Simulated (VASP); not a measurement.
A run of VASP 6.6.1 is set up as follows.

Contents of INCAR:

```
SYSTEM = BN
PREC = Accurate
ENCUT = 520
EDIFF = 1E-6
ISMEAR = 0
SIGMA = 0.1
LREAL = .FALSE.
LASPH = .TRUE.
NELM = 120
ALGO = Normal
ISIF = 2
LWAVE = .FALSE.
LCHARG = .FALSE.
LDIPOL = .TRUE.
IDIPOL = 3
DIPOL = 0.5 0.5 0.500
GGA = PE
IVDW = 12
NBANDS = 11
GGA_COMPAT = .FALSE.
NELMDL = -8
```

File KPOINTS:

```
regular mesh
0
G
  9 9 1
  0 0 0
```

Contents of POSCAR:

```
BN
1.0
    2.6304372260      0.0000000000      0.0000000000
   -1.3152186130      2.2780254608      0.0000000000
    0.0000000000      0.0000000000     28.0000000000
B N
1 1
Direct
    0.3333333333      0.6666666667      0.5055357143
    0.6666666667      0.3333333333      0.4944642857
```

Potentials or basis: VASP PAW PBE potentials, release 64 (B, N).

The run is started by

```bash
$ cat potpaw_PBE.64/B/POTCAR potpaw_PBE.64/N/POTCAR > POTCAR
$ mpirun -np 1 vasp_std > vasp.out
```

Predict the band gap on the k mesh.

3.75 eV, indirect (least direct gap 3.82 eV).

Predict the dispersion energy per atom.

-0.070 eV.

Predict the largest force.

4.431 eV/Å.

Forces on the atoms (eV/Å):
```
B    0.000  0.000 -4.431
N    0.000  0.000  4.431
```

Run time: the PBE+D3(BJ) single point behind this (2 atoms in its input) needed 44 s on one MPI rank of Intel Xeon Platinum 8488C (Sapphire Rapids). The host was shared, so the time is rough.
